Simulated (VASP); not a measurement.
Write the native input for VASP 6.6.1 that does the following.

```
Task                   : single point
Functional             : LDA
Potentials or basis    : VASP PAW LDA potentials, release 64 (S, Cd, Te)
Cutoff                 : 500 eV
k mesh                 : 4 × 4 × 2
Occupations            : gaussian, width 0.01 eV
Spin                   : no spin polarisation
Dipole correction      : no
Further INCAR settings : ALGO = Normal; EDIFF = 1e-06; NBANDS = 26
```

The structure of Cd2TeS lies in POSCAR:

```
Cd2TeS
1.0
    4.4080207364      0.0000000000      0.0000000000
    0.0000000000      4.4080207364      0.0000000000
    0.0000000000      0.0000000000      6.1822293531
S Cd Te
1 2 1
Direct
    0.0000000000      0.0000000000      0.0000000000
    0.0000000000      0.5000000000      0.7800194872
    0.5000000000      0.0000000000      0.2199805128
    0.5000000000      0.5000000000      0.5000000000
```

The input as run:

INCAR

```
SYSTEM = Cd2TeS
PREC     = Accurate       ! precision mode
ENCUT    = 500            ! plane-wave cutoff, eV
EDIFF    = 1E-6           ! SCF threshold, eV
ISMEAR   = 0              ! smearing method
SIGMA    = 0.01           ! smearing width, eV
LREAL    = .FALSE.        ! projectors in reciprocal space
LASPH    = .TRUE.         ! aspherical terms in the spheres
NELM     = 120            ! most SCF steps
ALGO     = Normal         ! electronic algorithm
ISIF     = 2              ! what is computed and relaxed
LWAVE    = .FALSE.        ! write WAVECAR
LCHARG   = .FALSE.        ! write CHGCAR
GGA      = CA             ! functional
NBANDS   = 26             ! bands
GGA_COMPAT= .FALSE.
```

KPOINTS

```
Automatic mesh
0
G
  4 4 2
  0 0 0
```

Potentials or basis: VASP PAW LDA potentials, release 64 (S, Cd, Te).

Command:

```bash
$ cat potpaw_LDA.64/S/POTCAR potpaw_LDA.64/Cd/POTCAR potpaw_LDA.64/Te/POTCAR > POTCAR
$ mpirun -np 1 vasp_std > vasp.out
```

It gave:

- Pressure: -2.8 GPa
- Largest force: 0.065 eV/Å
- Band gap on the k mesh: 0.26 eV

Caveat: the k points lie up to 0.51 Å⁻¹ apart; semilocal functionals underestimate gaps, and a narrow one can read as zero; spin-orbit coupling is left out, which moves the levels of the heavy elements.

Run time: 21 s on 1 thread of Intel Xeon 8481C (shared host), peak memory 0.2 GiB.
